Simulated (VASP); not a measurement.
# Cs (Pm-3m) in VASP: single point with PBE

Aim: the single point of Cs with PBE.

Program: VASP 6.6.1. These are calculated values, not measurements. Logs are shortened: lines on timing, memory, paths and dates and some standing lists are left out, and cuts for length are marked.

### Step 1. The cell of the first run

Symmetry: Pm-3m, No. 221, cubic system. Conventional cell: a = 5.101 Å, b = 5.101 Å, c = 5.101 Å, α = 90.00°, β = 90.00°, γ = 90.00°.

This isn't the form of Cs at room conditions, which is bcc.

### Step 2. Single point, PBE (132.71 Å³/atom)

The input, INCAR:

```
PREC = Accurate
ENCUT = 500
EDIFF = 1E-6
ISMEAR = -1
SIGMA = 0.1
LREAL = False
LASPH = True
NELM = 120
ALGO = Normal
ISIF = 2
LWAVE = False
LCHARG = False
GGA = PE
NBANDS = 10
GGA_COMPAT = False
```

The input, KPOINTS:

```
regular mesh
0
Gamma
  7 7 7
```

The input, POSCAR:

```
Cs
1.0
    5.1007312464      0.0000000000      0.0000000000
    0.0000000000      5.1007312464      0.0000000000
    0.0000000000      0.0000000000      5.1007312464
Cs
1
Direct
    0.0000000000      0.0000000000      0.0000000000
```

Potentials or basis: VASP PAW PBE potentials, release 64 (Cs_sv).

The run is started by

```bash
cat potpaw_PBE.64/Cs_sv/POTCAR > POTCAR
mpirun -np 1 vasp_std > vasp.out
```

OUTCAR:

```text
PREC = Accurate
   ENCUT = 500
   EDIFF = 1E-6
   ISMEAR = -1
   LREAL = False
   LASPH = True
   NELM = 120
   ISIF = 2
   GGA = PE

 ion  position               nearest neighbor table
   1  0.000  0.000  0.000-

  LATTYP: Found a simple cubic cell.
 ALAT       =     5.1007312464

  Lattice vectors:

 A1 = (   5.1007312464,   0.0000000000,   0.0000000000)
 A2 = (   0.0000000000,   5.1007312464,   0.0000000000)
 A3 = (   0.0000000000,   0.0000000000,   5.1007312464)

Analysis of symmetry for initial positions (statically):
=====================================================================
 Subroutine PRICEL returns:
 Original cell was already a primitive cell.

 Routine SETGRP: Setting up the symmetry group for a
 simple cubic supercell.

 Subroutine GETGRP returns: Found 48 space group operations
 (whereof 48 operations were pure point group operations)
 out of a pool of 48 trial point group operations.

The static configuration has the point symmetry O_h .

Analysis of symmetry for dynamics (positions and initial velocities):
=====================================================================
 Subroutine PRICEL returns:
 Original cell was already a primitive cell.

 Routine SETGRP: Setting up the symmetry group for a
 simple cubic supercell.

 Subroutine GETGRP returns: Found 48 space group operations
 (whereof 48 operations were pure point group operations)
 out of a pool of 48 trial point group operations.

The dynamic configuration has the point symmetry O_h .

 Subroutine INISYM returns: Found 48 space group operations
 (whereof 48 operations are pure point group operations),
 and found     1 'primitive' translations

----------------------------------------------------------------------------------------

                                     Primitive cell

  volume of cell :     132.7081

  direct lattice vectors                    reciprocal lattice vectors
     5.100731246  0.000000000  0.000000000     0.196050321  0.000000000  0.000000000
     0.000000000  5.100731246  0.000000000     0.000000000  0.196050321  0.000000000
     0.000000000  0.000000000  5.100731246     0.000000000  0.000000000  0.196050321

  length of vectors
     5.100731246  5.100731246  5.100731246     0.196050321  0.196050321  0.196050321

  position of ions in fractional coordinates (direct lattice)
     0.000000000  0.000000000  0.000000000

  ion indices of the primitive-cell ions
   primitive index   ion index
                 1           1

----------------------------------------------------------------------------------------

 KPOINTS: regular mesh

Automatic generation of k-mesh.
 Grid dimensions read from file:
 generate k-points for:    7    7    7

 Generating k-lattice:

  Cartesian coordinates                     Fractional coordinates (reciprocal lattice)
     0.028007189  0.000000000  0.000000000     0.142857143  0.000000000  0.000000000
     0.000000000  0.028007189  0.000000000     0.000000000  0.142857143  0.000000000
     0.000000000  0.000000000  0.028007189     0.000000000  0.000000000  0.142857143

  Length of vectors
     0.028007189  0.028007189  0.028007189

  Shift w.r.t. Gamma in fractional coordinates (k-lattice)
     0.000000000  0.000000000  0.000000000

 Subroutine IBZKPT returns following result:
 ===========================================

 Found     20 irreducible k-points:

 Following reciprocal coordinates:
            Coordinates               Weight
  0.000000  0.000000  0.000000      1.000000
  0.142857  0.000000  0.000000      6.000000
  0.285714  0.000000  0.000000      6.000000
  0.428571  0.000000  0.000000      6.000000
  0.142857  0.142857  0.000000     12.000000
  0.285714  0.142857  0.000000     24.000000
[... 12 lines left out ...]
  0.428571  0.428571  0.285714     24.000000
  0.428571  0.428571  0.428571      8.000000
   k-points           NKPTS =     20   k-points in BZ     NKDIM =     20   number of bands    NBANDS=     10
   number of dos      NEDOS =    301   number of ions     NIONS =      1
   total plane-waves  NPLWV =  64000
   dimension x,y,z NGX =    40 NGY =   40 NGZ =   40
   dimension x,y,z NGXF=    80 NGYF=   80 NGZF=   80
   ions per type =               1
   NGX,Y,Z   is equivalent  to a cutoff of  13.04, 13.04, 13.04 a.u.
   NGXF,Y,Z  is equivalent  to a cutoff of  26.07, 26.07, 26.07 a.u.
 SYSTEM =  unknown system
   PREC   = accura    normal or accurate (medium, high low for compatibility)
   ISTART =      0    job   : 0-new  1-cont  2-samecut
   ICHARG =      2    charge: 1-file 2-atom 10-const
   ISPIN  =      1    spin polarized calculation?
   LNONCOLLINEAR =      F non collinear calculations
   LSORBIT =      F    spin-orbit coupling
   LASPH  =      T    aspherical Exc in radial PAW
   ENCUT  =  500.0 eV  36.75 Ry    6.06 a.u.   9.30  9.30  9.30*2*pi/ulx,y,z
   NELM   =    120;   NELMIN=  2; NELMDL= -5     # of ELM steps
   EDIFF  = 0.1E-05   stopping-criterion for ELM
   LREAL  =      F    real-space projection
   EDIFFG = 0.1E-04   stopping-criterion for IOM
   NSW    =      0    number of steps for IOM
   IBRION =     -1    ionic relax: 0-MD 1-quasi-New 2-CG
   NFREE  =      0    steps in history (QN), initial steepest desc. (CG)
   ISIF   =      2    stress and relaxation
   ISYM   =      2    0-nonsym 1-usesym 2-fastsym
   POTIM  = 0.5000    time-step for ionic-motion
   TEBEG  =    0.0;   TEEND  =   0.0 temperature during run
   PSTRESS=    0.0 pullay stress
   NELECT =       9.0000    total number of electrons
   NUPDOWN=      -1.0000    fix difference up-down
   EMIN   =  10.00;   EMAX   =-10.00  energy-range for DOS
   EFERMI =   0.00;   METHOD = LEGACY
   ISMEAR =    -1;   SIGMA  =   0.10  broadening in eV -4-tet -1-fermi 0-gaus
   EFERMI_NEDOS =   21; number of points for ismear=-14 and -15
   IALGO  =     38    algorithm
   IMIX   =      4    mixing-type and parameters
     AMIX     =   0.40;   BMIX     =  1.00
     AMIX_MAG =   1.60;   BMIX_MAG =  1.00
  volume/ion in A,a.u.               =     132.71       895.56
  Fermi-wavevector in a.u.,A,eV,Ry     =   0.667611  1.261601  6.064170  0.445704
  Thomas-Fermi vector in A             =   1.742270
   LORBIT       =      0    0 simple, 1 ext, 2 COOP (PROOUT), +10 PAW based schemes
   GGA     = PE    functional components
   LHFCALC =     F    Hartree Fock is set to
   AEXX    =    0.0000 exact exchange contribution
   IVDW    =     0    specifies the selected vdW correction
   LEPSILON=     F    determine dielectric tensor
   LRPA    =     F    only Hartree local field effects (RPA)
 non-spin polarized calculation
  energy-cutoff  :      500.00
  volume of cell :      132.71
 maximum number of plane-waves:      3407
 NGX is ok and might be reduce to    40

 number of electron       9.0000002 magnetization

 Free energy of the ion-electron system (eV)
  ---------------------------------------------------
  ext. energy  EPLUGINS =         0.00000000
  ---------------------------------------------------
  free energy    TOTEN  =        -0.77643914 eV

  energy without entropy =       -0.73860400  energy(sigma->0) =       -0.75752157

 E-fermi :   0.1440     XC(G=0):  -5.0473

 val. band max:        0.0677998064   @ k =   0.4286   0.1429   0.1429
 cond. band min:       0.2057495584   @ k =   0.2857   0.2857   0.2857
 fundamental gap:      0.1379497520
 Fermi energy:         0.1440104109

 k-point     1 :       0.0000    0.0000    0.0000
  band No.  band energies     occupation
      1     -23.9247      2.00000
      2     -10.6651      2.00000
      3     -10.6651      2.00000
      4     -10.6651      2.00000
      5      -1.3923      2.00000
      6       1.5090      0.00000
      7       1.5090      0.00000
      8       4.2601      0.00000
      9       4.2601      0.00000
     10       4.2602      0.00000

 k-point     2 :       0.1429    0.0000    0.0000
  band No.  band energies     occupation
      1     -23.9237      2.00000
      2     -10.6914      2.00000
      3     -10.6629      2.00000
      4     -10.6629      2.00000
      5      -1.2380      2.00000
      6       1.5297      0.00000
      7       1.5718      0.00000
      8       3.7875      0.00000
      9       3.7875      0.00000
     10       4.2996      0.00000

 k-point     3 :       0.2857    0.0000    0.0000
  band No.  band energies     occupation
      1     -23.9215      2.00000
      2     -10.7494      2.00000
      3     -10.6579      2.00000
      4     -10.6579      2.00000
      5      -0.8124      1.99986
      6       1.3197      0.00002
      7       1.7306      0.00000
      8       3.2658      0.00000
      9       3.2658      0.00000
     10       4.0584      0.00000

 k-point     4 :       0.4286    0.0000    0.0000
  band No.  band energies     occupation
      1     -23.9198      2.00000
      2     -10.7949      2.00000
      3     -10.6539      2.00000
      4     -10.6539      2.00000
      5      -0.2323      1.95465
      6       0.7288      0.00575
      7       1.8826      0.00000
      8       2.9807      0.00000
      9       2.9807      0.00000
     10       4.4002      0.00000

 k-point     5 :       0.1429    0.1429    0.0000
  band No.  band energies     occupation
      1     -23.9227      2.00000
      2     -10.6901      2.00000
      3     -10.6880      2.00000
      4     -10.6607      2.00000
      5      -1.0853      1.99999
      6       1.5975      0.00000
      7       1.6067      0.00000
      8       3.2321      0.00000
      9       3.7081      0.00000
     10       4.0190      0.00000

 k-point     6 :       0.2857    0.1429    0.0000
  band No.  band energies     occupation
      1     -23.9206      2.00000
      2     -10.7466      2.00000
      3     -10.6835      2.00000
      4     -10.6557      2.00000
      5      -0.6647      1.99939
      6       1.3889      0.00001
      7       1.7797      0.00000
      8       2.8371      0.00000
      9       3.3055      0.00000
     10       4.0066      0.00000
[... 131 lines left out ...]
 k-point    17 :       0.2857    0.2857    0.2857
  band No.  band energies     occupation
      1     -23.9154      2.00000
      2     -10.7342      2.00000
      3     -10.7299      2.00000
      4     -10.7299      2.00000
      5       0.2057      0.70075
      6       1.7849      0.00000
      7       1.7849      0.00000
      8       2.2997      0.00000
      9       2.8640      0.00000
     10       2.8640      0.00000

 k-point    18 :       0.4286    0.2857    0.2857
  band No.  band energies     occupation
      1     -23.9136      2.00000
      2     -10.7748      2.00000
      3     -10.7277      2.00000
      4     -10.7250      2.00000
      5       0.6372      0.01432
      6       1.3241      0.00001
      7       1.7150      0.00000
      8       2.6049      0.00000
      9       2.7118      0.00000
     10       3.3092      0.00000

 k-point    19 :       0.4286    0.4286    0.2857
  band No.  band energies     occupation
      1     -23.9120      2.00000
      2     -10.7695      2.00000
      3     -10.7690      2.00000
      4     -10.7215      2.00000
      5       0.8517      0.00169
      6       1.4619      0.00000
      7       1.5387      0.00000
      8       2.3910      0.00000
      9       3.3260      0.00000
     10       3.4474      0.00000

 k-point    20 :       0.4286    0.4286    0.4286
  band No.  band energies     occupation
      1     -23.9103      2.00000
      2     -10.7644      2.00000
      3     -10.7636      2.00000
      4     -10.7636      2.00000
      5       1.1067      0.00013
      6       1.3348      0.00001
      7       1.3348      0.00001
      8       3.2195      0.00000
      9       3.4196      0.00000
     10       3.5160      0.00000

------------------------ aborting loop because EDIFF is reached ----------------------------------------

  FORCE on cell =-STRESS in cart. coord.  units (eV):
  Direction    XX          YY          ZZ          XY          YZ          ZX
  --------------------------------------------------------------------------------------
  -------------------------------------------------------------------------------------
  Total       -0.0430789     -0.0430789     -0.0430789      0.0000000      0.0000000     -0.0000000
  in kB       -0.5200891     -0.5200891     -0.5200891      0.0000000      0.0000000     -0.0000000
  external PRESSURE =      -0.5200891 kB  Pullay stress =       0.0000000 kB

 VOLUME and BASIS-vectors are now :
 -----------------------------------------------------------------------------
  energy-cutoff  :      500.00
  volume of cell :      132.71
      direct lattice vectors                 reciprocal lattice vectors
     5.100731246  0.000000000  0.000000000     0.196050321  0.000000000  0.000000000
     0.000000000  5.100731246  0.000000000     0.000000000  0.196050321  0.000000000
     0.000000000  0.000000000  5.100731246     0.000000000  0.000000000  0.196050321

 POSITION                                       TOTAL-FORCE (eV/Angst)
 -----------------------------------------------------------------------------------
      0.00000      0.00000      0.00000         0.000000      0.000000      0.000000
 -----------------------------------------------------------------------------------
    total drift:                               -0.000000     -0.000000     -0.000000

  FREE ENERGIE OF THE ION-ELECTRON SYSTEM (eV)
  ---------------------------------------------------
  free  energy   TOTEN  =        -0.7764391395 eV

  energy  without entropy=       -0.7386040024  energy(sigma->0) =       -0.75752157
```

Run time: 16 s. Hardware: 1 thread of Intel Xeon 8481C, shared host; peak memory 0.23 GiB.

What came out:

* Free energy: -0.7764 eV
* Pressure: -0.1 GPa
* Band gap on the k mesh: zero (an odd number of electrons rules out a gap without spin polarisation)

Caveat: spin-orbit coupling is left out, which moves the levels of the heavy elements.

The gap in the log of VASP goes by the Fermi energy; the results here count the filled bands.